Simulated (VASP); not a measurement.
Runs of VASP 6.6.1 on Zn. The structure is that of space group Immm (No. 71), or close to it. The cells are those of the table. 

```csv
cell,further INCAR settings,gap on the mesh (eV),pressure (GPa)
"a = 2.781, b = 2.781, c = 2.584 Å, angles 62.3, 62.3, 64.6°, 1 atom",ALGO = Fast; EDIFF = 1e-06; NBANDS = 12,none,1.4
"a = 2.717, b = 2.717, c = 2.584 Å, angles 61.6, 61.6, 66.3°, 1 atom",ALGO = Fast; EDIFF = 1e-06; NBANDS = 12,none,5.3
"a = 2.749, b = 2.749, c = 2.584 Å, angles 62.0, 62.0, 65.4°, 1 atom",ALGO = Fast; EDIFF = 1e-07; NBANDS = 12,none,3.3
"a = 2.715, b = 2.715, c = 2.648 Å, angles 60.8, 60.8, 64.7°, 1 atom",ALGO = Fast; EDIFF = 1e-06; NBANDS = 12,none,(a)
"a = 2.780, b = 2.780, c = 2.648 Å, angles 61.5, 61.5, 63.1°, 1 atom",ALGO = Fast; EDIFF = 1e-06; NBANDS = 12,none,(b)
"a = 2.747, b = 2.747, c = 2.648 Å, angles 61.2, 61.2, 63.9°, 1 atom",ALGO = Fast; EDIFF = 1e-06; NBANDS = 12,none,2.5
```

Alike in all rows: task single point; level PBE; potentials or basis VASP PAW PBE potentials, release 64 (Zn); no spin polarisation; k mesh 20 × 20 × 20; cutoff (eV) 520; smearing gaussian 0.15 eV.

Problem. Fill in the values left out.

Solution. (a) 4.6; (b) 0.7.

Caveats: the cell stands under pressure (at least some runs).

A gap of «none» marks levels without a gap at the run's occupations.

Timing: 6 timed runs behind this (PBE single point) took 53 to 66 s of wall time each (median 61 s), on one MPI rank of Intel Xeon 6975P-C (Granite Rapids). Launch command: `mpirun -np 1 vasp_std > vasp.out`. The hosts were shared with other jobs, which can slow a run.
